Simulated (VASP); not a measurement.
BH4Pt, 6 atoms in the cell. It takes space group F-43m (No. 216, cubic). Conventional cell: a = 5.687 Å, b = 5.687 Å, c = 5.687 Å, α = 90.00°, β = 90.00°, γ = 90.00°. Within 1.7 Å of B (site symmetry -43m) lie 4 H at 1.26 Å. Within 1.7 Å of H (site symmetry 3m) lie 1 B at 1.26 Å. Pt (site symmetry -43m) has 12 H at 2.36 Å and 4 B at 2.46 Å within 3.1 Å. The cell was generated, and may not be a known phase.

* Program: VASP 6.6.1
* Task: relaxation of cell and atoms
* Functional: PBE
* Potentials or basis: VASP PAW PBE potentials, release 64 (B, H, Pt)
* Cutoff: 500 eV
* k mesh: 12 × 12 × 12
* Occupations: gaussian, width 0.1 eV
* Spin: no spin polarisation
* Dipole correction: no
* Further INCAR settings: ALGO = Normal; EDIFF = 1e-07; IBRION = 2; EDIFFG = -0.01; NSW = 100; ISIF = 3

Potentials or basis: VASP PAW PBE potentials, release 64 (B, H, Pt).

Run with:

```sh
$ cat potpaw_PBE.64/B/POTCAR potpaw_PBE.64/H/POTCAR potpaw_PBE.64/Pt/POTCAR > POTCAR
$ mpirun -np 1 vasp_std > vasp.out
```

Hardware: 1 thread of Intel Xeon 8259CL, with other jobs on the host.

Problem. How long does it take, and how much memory?

Solution. Wall time 110 s on 1 thread of Intel Xeon 8259CL (shared host), peak memory 0.21 GiB. Counts: scf iterations 38, k points 72, ion steps 5.
